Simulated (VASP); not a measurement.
The system is InGaSe.

```
In Ga Se
1.0
     4.45311    0.00000    0.00000
    -2.22656    3.85651    0.00000
     0.00000    0.00000    4.51986
In Ga Se
1 1 1
Cartesian
  0.0000 0.0000 0.0000
  2.2266 1.2855 2.2599
  0.0000 2.5710 2.2599
```

The cell was generated, and may not be a known phase.

| Property | Result |
| --- | --- |
| Program | VASP 6.6.1 |
| Task | relaxation of cell and atoms |
| Functional | PBE |
| Potentials or basis | VASP PAW PBE potentials, release 64 (In_d, Ga_d, Se) |
| Cutoff | 500 eV |
| k mesh | 4 × 4 × 3 |
| Occupations | gaussian, width 0.15 eV |
| Spin | no spin polarisation |

At the start: pressure 2.4 GPa; volume 25.87 Å³/atom.

**Question.** Where does the relaxation end?

**Answer.** Over 7 steps the energy falls by 24.8 meV/atom and the volume is 26.34 Å³/atom (+1.8 %); space group P-6m2 (No. 187, to 0.1 Å) before and after.

Step by step:
```
step  energy change (eV)  largest force (eV/Å)  pressure (GPa)  volume (Å³)
   1              0.0000                0.0000            2.41        77.62
   2             -0.0467                0.0000            0.04        82.06
   3             -0.0473                0.0000           -0.29        82.76
   4             -0.0473                0.0000           -0.23        82.65
   5             -0.0506                0.0000           -0.21        82.30
   6             -0.0604                0.0000           -0.17        81.24
   7             -0.0743                0.0000           -0.05        79.02
```

Final structure:
```
In Ga Se
1.0
     4.65350    0.00000    0.00000
    -2.32675    4.03005    0.00000
     0.00000    0.00000    4.21339
In Ga Se
1 1 1
Direct
  0.00000 0.00000 0.00000
  0.66667 0.33333 0.50000
  0.33333 0.66667 0.50000
```

Caveat: the k points lie up to 0.50 Å⁻¹ apart in the final cell.

Run time: the PBE cell relaxation behind this (3 atoms in its input) took 81 s of wall time on one MPI rank of Intel Xeon 8481C. The command was `mpirun -np 1 vasp_std > vasp.out`. The host was shared with other jobs, which can slow a run.
